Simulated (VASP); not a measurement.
# Cu (I4/mmm) in VASP: single point with PBE

Aim: the single point of Cu with PBE.

Everything below comes from runs of VASP 6.6.1. Logs are shortened: lines on timing, memory, paths and dates and some standing lists are left out, and cuts for length are marked.

## Step 1: The cell of the first run

Symmetry: I4/mmm, No. 139, tetragonal system. The conventional cell has a = 4.809 Å, b = 4.809 Å, c = 9.211 Å, α = 90.00°, β = 90.00°, γ = 90.00°.

## Step 2: Single point, PBE

File INCAR:

```
PREC     = Accurate       # precision mode
ENCUT    = 600            # plane-wave cutoff, eV
EDIFF    = 1E-6           # SCF threshold, eV
ISMEAR   = 0              # smearing method
SIGMA    = 0.1            # smearing width, eV
LREAL    = False          # projectors in reciprocal space
LASPH    = True           # aspherical terms in the spheres
NELM     = 120            # most SCF steps
ALGO     = Normal         # electronic algorithm
ISIF     = 2              # what is computed and relaxed
LWAVE    = False          # write WAVECAR
LCHARG   = False          # write CHGCAR
GGA      = PE             # functional
NBANDS   = 12             # bands
GGA_COMPAT= False
```

File KPOINTS:

```
regular mesh
0
Gamma
  7 7 7
```

File POSCAR:

```
Cu
1.0
   -2.4045320000      2.4045320000      4.6055550000
    2.4045320000     -2.4045320000      4.6055550000
    2.4045320000      2.4045320000     -4.6055550000
Cu
1
Direct
    0.0000000000      0.0000000000      0.0000000000
```

Potentials or basis: VASP PAW PBE potentials, release 64 (Cu).

Launch:

```bash
> cat potpaw_PBE.64/Cu/POTCAR > POTCAR
> mpirun -np 1 vasp_std > vasp.out
```

OUTCAR:

```text
PREC = Accurate
   ENCUT = 600
   EDIFF = 1E-6
   ISMEAR = 0
   LREAL = False
   LASPH = True
   NELM = 120
   ISIF = 2
   GGA = PE

 ion  position               nearest neighbor table
   1  0.000  0.000  0.000-

  LATTYP: Found a body centered tetragonal cell.
 ALAT       =     4.8090640000
 C/A-ratio  =     1.9153644036

  Lattice vectors:

 A1 = (  -2.4045320000,   2.4045320000,   4.6055550000)
 A2 = (   2.4045320000,  -2.4045320000,   4.6055550000)
 A3 = (   2.4045320000,   2.4045320000,  -4.6055550000)

Analysis of symmetry for initial positions (statically):
=====================================================================
 Subroutine PRICEL returns:
 Original cell was already a primitive cell.

 Routine SETGRP: Setting up the symmetry group for a
 body centered tetragonal supercell.

 Subroutine GETGRP returns: Found 16 space group operations
 (whereof 16 operations were pure point group operations)
 out of a pool of 16 trial point group operations.

The static configuration has the point symmetry D_4h.

Analysis of symmetry for dynamics (positions and initial velocities):
=====================================================================
 Subroutine PRICEL returns:
 Original cell was already a primitive cell.

 Routine SETGRP: Setting up the symmetry group for a
 body centered tetragonal supercell.

 Subroutine GETGRP returns: Found 16 space group operations
 (whereof 16 operations were pure point group operations)
 out of a pool of 16 trial point group operations.

The dynamic configuration has the point symmetry D_4h.

 Subroutine INISYM returns: Found 16 space group operations
 (whereof 16 operations are pure point group operations),
 and found     1 'primitive' translations

----------------------------------------------------------------------------------------

                                     Primitive cell

  volume of cell :     106.5131

  direct lattice vectors                    reciprocal lattice vectors
    -2.404532000  2.404532000  4.605555000     0.000000000  0.207940672  0.108564549
     2.404532000 -2.404532000  4.605555000     0.207940672  0.000000000  0.108564549
     2.404532000  2.404532000 -4.605555000     0.207940672  0.207940672  0.000000000

  length of vectors
     5.724917915  5.724917915  5.724917915     0.234575328  0.234575328  0.294072519

  position of ions in fractional coordinates (direct lattice)
     0.000000000  0.000000000  0.000000000

  ion indices of the primitive-cell ions
   primitive index   ion index
                 1           1

----------------------------------------------------------------------------------------

 KPOINTS: regular mesh

Automatic generation of k-mesh.
 Grid dimensions read from file:
 generate k-points for:    7    7    7

 Generating k-lattice:

  Cartesian coordinates                     Fractional coordinates (reciprocal lattice)
     0.000000000  0.029705810  0.015509221     0.142857143 -0.000000000  0.000000000
     0.029705810  0.000000000  0.015509221    -0.000000000  0.142857143  0.000000000
     0.029705810  0.029705810  0.000000000     0.000000000  0.000000000  0.142857143

  Length of vectors
     0.033510761  0.033510761  0.042010360

  Shift w.r.t. Gamma in fractional coordinates (k-lattice)
     0.000000000  0.000000000  0.000000000

 Subroutine IBZKPT returns following result:
 ===========================================

 Found     40 irreducible k-points:

 Following reciprocal coordinates:
            Coordinates               Weight
  0.000000  0.000000  0.000000      1.000000
  0.142857  0.000000 -0.000000      8.000000
  0.285714  0.000000  0.000000      8.000000
  0.428571 -0.000000  0.000000      8.000000
  0.142857  0.142857 -0.000000      8.000000
  0.285714  0.142857  0.000000     16.000000
[... 16 lines left out ...]
 -0.142857  0.285714  0.142857      8.000000
 -0.428571  0.428571  0.142857      8.000000
 [... further k-points ...]
   k-points           NKPTS =     40   k-points in BZ     NKDIM =     40   number of bands    NBANDS=     12
   number of dos      NEDOS =    301   number of ions     NIONS =      1
   total plane-waves  NPLWV = 110592
   dimension x,y,z NGX =    48 NGY =   48 NGZ =   48
   dimension x,y,z NGXF=    96 NGYF=   96 NGZF=   96
   ions per type =               1
   NGX,Y,Z   is equivalent  to a cutoff of  13.94, 13.94, 13.94 a.u.
   NGXF,Y,Z  is equivalent  to a cutoff of  27.88, 27.88, 27.88 a.u.
 SYSTEM =  unknown system
   PREC   = accura    normal or accurate (medium, high low for compatibility)
   ISTART =      0    job   : 0-new  1-cont  2-samecut
   ICHARG =      2    charge: 1-file 2-atom 10-const
   ISPIN  =      1    spin polarized calculation?
   LNONCOLLINEAR =      F non collinear calculations
   LSORBIT =      F    spin-orbit coupling
   LASPH  =      T    aspherical Exc in radial PAW
   ENCUT  =  600.0 eV  44.10 Ry    6.64 a.u.  11.43 11.43 11.43*2*pi/ulx,y,z
   NELM   =    120;   NELMIN=  2; NELMDL= -5     # of ELM steps
   EDIFF  = 0.1E-05   stopping-criterion for ELM
   LREAL  =      F    real-space projection
   EDIFFG = 0.1E-04   stopping-criterion for IOM
   NSW    =      0    number of steps for IOM
   IBRION =     -1    ionic relax: 0-MD 1-quasi-New 2-CG
   NFREE  =      0    steps in history (QN), initial steepest desc. (CG)
   ISIF   =      2    stress and relaxation
   ISYM   =      2    0-nonsym 1-usesym 2-fastsym
   POTIM  = 0.5000    time-step for ionic-motion
   TEBEG  =    0.0;   TEEND  =   0.0 temperature during run
   PSTRESS=    0.0 pullay stress
   NELECT =      11.0000    total number of electrons
   NUPDOWN=      -1.0000    fix difference up-down
   EMIN   =  10.00;   EMAX   =-10.00  energy-range for DOS
   EFERMI =   0.00;   METHOD = LEGACY
   ISMEAR =     0;   SIGMA  =   0.10  broadening in eV -4-tet -1-fermi 0-gaus
   EFERMI_NEDOS =   21; number of points for ismear=-14 and -15
   IALGO  =     38    algorithm
   IMIX   =      4    mixing-type and parameters
     AMIX     =   0.40;   BMIX     =  1.00
     AMIX_MAG =   1.60;   BMIX_MAG =  1.00
  volume/ion in A,a.u.               =     106.51       718.79
  Fermi-wavevector in a.u.,A,eV,Ry     =   0.768077  1.451455  8.026650  0.589942
  Thomas-Fermi vector in A             =   1.868772
   LORBIT       =      0    0 simple, 1 ext, 2 COOP (PROOUT), +10 PAW based schemes
   GGA     = PE    functional components
   LHFCALC =     F    Hartree Fock is set to
   AEXX    =    0.0000 exact exchange contribution
   IVDW    =     0    specifies the selected vdW correction
   LEPSILON=     F    determine dielectric tensor
   LRPA    =     F    only Hartree local field effects (RPA)
 non-spin polarized calculation
 Gauss-broadening in eV      SIGMA  =   0.10
  energy-cutoff  :      600.00
  volume of cell :      106.51
 maximum number of plane-waves:      3627
 NGX is ok and might be reduce to    48
   NGX = 23   NGY = 23   NGZ = 23

 number of electron      11.0000004 magnetization

 Free energy of the ion-electron system (eV)
  ---------------------------------------------------
  ext. energy  EPLUGINS =         0.00000000
  ---------------------------------------------------
  free energy    TOTEN  =        -0.32173189 eV

  energy without entropy =       -0.30797252  energy(sigma->0) =       -0.31485220

 E-fermi :  -3.2141     XC(G=0):  -4.0536

 val. band max:       -3.2325469869   @ k =  -0.2857   0.4286   0.2857
 cond. band min:      -3.2068023056   @ k =  -0.4286   0.1429  -0.0000
 fundamental gap:      0.0257446813
 Fermi energy:        -3.2140807490

 k-point     1 :       0.0000    0.0000    0.0000
  band No.  band energies     occupation
      1      -4.1287      2.00000
      2      -3.8407      2.00000
      3      -3.8027      2.00000
      4      -3.7892      2.00000
      5      -3.7892      2.00000
      6      -3.7818      2.00000
      7       2.4073      0.00000
      8       3.1251      0.00000
      9       3.1251      0.00000
     10       3.4153      0.00000
     11       5.7725      0.00000
     12       5.9002      0.00000

 k-point     2 :       0.1429    0.0000   -0.0000
  band No.  band energies     occupation
      1      -4.0066      2.00000
      2      -3.8326      2.00000
      3      -3.8005      2.00000
      4      -3.7908      2.00000
      5      -3.7878      2.00000
      6      -3.7846      2.00000
      7       1.7794      0.00000
      8       2.3865      0.00000
      9       3.1524      0.00000
     10       4.1171      0.00000
     11       5.3566      0.00000
     12       5.8250      0.00000

 k-point     3 :       0.2857    0.0000    0.0000
  band No.  band energies     occupation
      1      -3.8526      2.00000
      2      -3.8067      2.00000
      3      -3.7923      2.00000
      4      -3.7878      2.00000
      5      -3.7834      2.00000
      6      -3.6271      2.00000
      7       0.5250      0.00000
      8       1.9709      0.00000
      9       3.2299      0.00000
     10       3.8395      0.00000
     11       5.4297      0.00000
     12       6.3145      0.00000
[... 286 lines left out ...]
 k-point    23 :      -0.1429    0.2857    0.1429
  band No.  band energies     occupation
      1      -3.8423      2.00000
      2      -3.8095      2.00000
      3      -3.7975      2.00000
      4      -3.7831      2.00000
      5      -3.7820      2.00000
      6      -3.3195      1.86385
      7      -0.1056      0.00000
      8       1.4232      0.00000
      9       3.3782      0.00000
     10       4.2603      0.00000
     11       5.6728      0.00000
     12       6.1492      0.00000

 k-point    24 :      -0.4286    0.4286    0.1429
  band No.  band energies     occupation
      1      -3.8175      2.00000
      2      -3.8102      2.00000
      3      -3.7912      2.00000
      4      -3.7867      2.00000
      5      -3.7782      2.00000
      6      -2.8433      0.00000
      7       0.1269      0.00000
      8       0.9949      0.00000
      9       1.2369      0.00000
     10       4.0310      0.00000
     11       4.8260      0.00000
     12       7.0494      0.00000

 [... further k-points ...]

------------------------ aborting loop because EDIFF is reached ----------------------------------------

  FORCE on cell =-STRESS in cart. coord.  units (eV):
  Direction    XX          YY          ZZ          XY          YZ          ZX
  --------------------------------------------------------------------------------------
  -------------------------------------------------------------------------------------
  Total       -0.6983052     -0.6983052     -0.2071830      0.0000000      0.0000000      0.0000000
  in kB      -10.5039525    -10.5039525     -3.1164602      0.0000000      0.0000000      0.0000000
  external PRESSURE =      -8.0414551 kB  Pullay stress =       0.0000000 kB

 VOLUME and BASIS-vectors are now :
 -----------------------------------------------------------------------------
  energy-cutoff  :      600.00
  volume of cell :      106.51
      direct lattice vectors                 reciprocal lattice vectors
    -2.404532000  2.404532000  4.605555000     0.000000000  0.207940672  0.108564549
     2.404532000 -2.404532000  4.605555000     0.207940672  0.000000000  0.108564549
     2.404532000  2.404532000 -4.605555000     0.207940672  0.207940672  0.000000000

 POSITION                                       TOTAL-FORCE (eV/Angst)
 -----------------------------------------------------------------------------------
      0.00000      0.00000      0.00000         0.000000      0.000000      0.000000
 -----------------------------------------------------------------------------------
    total drift:                               -0.000000      0.000000     -0.000000

  FREE ENERGIE OF THE ION-ELECTRON SYSTEM (eV)
  ---------------------------------------------------
  free  energy   TOTEN  =        -0.3217318881 eV

  energy  without entropy=       -0.3079725187  energy(sigma->0) =       -0.31485220
```

Run time: 56 s. Hardware: 1 thread of AMD EPYC 7R43 (Zen 3), shared host; peak memory 0.29 GiB.

What came out:

```
Free energy : -0.3217 eV
Pressure    : -0.8 GPa
```

Levels at points of the mesh, in eV from the Fermi level:
```csv
k point,band 3,band 4,band 5,band 6,band 7,band 8,band 9,band 10
"(0.00, 0.00, 0.00)",-0.59,-0.58,-0.58,-0.57,5.62,6.34,6.34,6.63
```
